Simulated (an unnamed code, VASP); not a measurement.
Two plane-wave programs on Zr3O

```xyz
8
Lattice="5.5363 0.0000 0.0000 -2.7682 4.7946 0.0000 0.0000 0.0000 5.0940" Properties=species:S:1:pos:R:3 pbc="T T T"
Zr    1.8709    0.0000    0.0000
Zr    0.9355    1.6203    2.5470
Zr   -0.9355    1.6203    0.0000
Zr    3.6654    0.0000    2.5470
Zr    1.8327    3.1743    0.0000
Zr   -1.8327    3.1743    2.5470
O     0.0000    3.1964    1.2735
O     2.7682    1.5982    3.8205
```

Alike in both runs: functional r2SCAN; k mesh 7 × 7 × 7; occupations fermi-dirac, width 0.1 eV; no spin polarisation.

The unnamed code relaxed the structure, and its values are those at the end. VASP's run is a single point on that final structure, the one shown.

```csv
,VASP,unnamed code
version,VASP 6.6.1,unnamed code
potentials or method,"VASP PAW PBE potentials, release 64 (Zr_sv, O), cutoff 520 eV",PAW plane waves
valence electrons in the cell,84,84
```

|  | VASP | unnamed code | unnamed code less VASP |
| --- | --- | --- | --- |
| pressure (GPa) | 9.8 | 9.7 | -0.11 |
| rms of the force components (eV/Å) | 0.007 | 0.001 | -0.0065 |

VASP's potentials were made for PBE, not for r2SCAN. The unnamed code's warnings: stress scf threshold loose.

Run times:

- unnamed code: 64 s of wall time on 2 threads of an AMD EPYC 9R14 (Zen 4), started by `dft run input.yaml --threads 2 --pin off --max-ram 5632MiB --backend cpu --events-out ev --progress --plain --runs-dir out`.

Each run was timed once on a host shared with other jobs, which can slow it. The unnamed code's time covers its whole relaxation, of 4 steps. The unnamed code was a development build. These times show the scale of the cost.
